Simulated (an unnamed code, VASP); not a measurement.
## MgSe in VASP and in the unnamed code

File INCAR:

```
SYSTEM = MgSe
ALGO = Normal
EDIFF = 1E-6
ENCUT = 600
GGA = PE
GGA_COMPAT = .False.
ISIF = 2
ISMEAR = -1
LASPH = .True.
LCHARG = .False.
LREAL = .False.
LWAVE = .False.
NBANDS = 11
NELM = 120
PREC = Accurate
SIGMA = 0.02
```

The input KPOINTS:

```
k-points
0
Gamma
  8 8 8
  0 0 0
```

POSCAR

```
MgSe
1.0
    0.0000000000      2.9735414862      2.9438060713
    2.9735414862      0.0000000000      2.9438060713
    2.9735414862      2.9735414862      0.0000000000
Mg Se
1 1
Direct
    0.0000000000      0.0000000000      0.0000000000
    0.2500000000      0.2500000000      0.2500000000
```

Input for the unnamed code:

```yaml
crystal:
  lattice:
    - [0.0, 2.9735414862, 2.9438060713]
    - [2.9735414862, 0.0, 2.9438060713]
    - [2.9735414862, 2.9735414862, 0.0]
  atoms:
    - { symbol: Mg, position: [0.0, 0.0, 0.0] }
    - { symbol: Se, position: [0.25, 0.25, 0.25] }
kpoints:
  mp_grid: { grid: [8, 8, 8] }
  band_path:
    path:
      - [0.0, 0.0, 0.0]
      - [-0.5, -0.5, 0.0]
      - [-0.375, -0.375, 0.25]
      - [-0.375, 0.0, 0.375]
      - [0.0, 0.0, 0.5]
      - [-0.5, -0.25, 0.25]
    npoints: 1
hamiltonian:
  xc: pbe
scf:
  occupations: { method: fermi_dirac, width: 0.02 }
  n_extra_bands: 4
output:
  forces: true
  stress: true
  eigenvalues: true
  write_density: true
  write_potential: true
  elf: true
  volumetric_format: npy
```

Change from the starting cell: uniaxial_z strain -1.0%.

Alike in both runs: task single point; functional PBE; k mesh 8 × 8 × 8; occupations fermi-dirac, width 0.02 eV; no spin polarisation.

```csv
,VASP,unnamed code
version,VASP 6.6.1,unnamed code
potentials or method,"VASP PAW PBE potentials, release 64 (Mg, Se)","plane waves, PAW"
plane-wave cutoff (eV),600,420
valence electrons in the cell,8,26
```

VASP gave:

* gap on the k mesh at the Fermi level (eV): 2.66
* pressure (GPa): 1.6
* traceless stress, the component that is largest in VASP (GPa): 0.11

Task: Estimate the unnamed code's values.

Result: gap on the k mesh at the Fermi level (eV): 2.67; pressure (GPa): 1.6; traceless stress, the component that is largest in VASP (GPa): 0.11.

VASP's potentials hold 8 valence electrons a cell and the unnamed code's 26, so a difference there can come from the potentials and not from the codes.

How long it took:

|  | VASP | unnamed code |
| --- | --- | --- |
| wall time | not given | 2 s |
| run on | 1 core | 2 threads |
| processor | AMD EPYC 9R45 (Zen 5) | AMD EPYC 7R13 (Zen 3) |
| launch command | `mpirun -np 1 vasp_std > vasp.out` | `dft run input.yaml --threads 2 --pin off --max-ram 29491MiB --backend cpu --events-out ev --progress --plain --runs-dir out` |

Each run was timed once on a host shared with other jobs, which can slow it. A time includes anything else that the run computed. The unnamed code was a development build. These times show the scale of the cost.
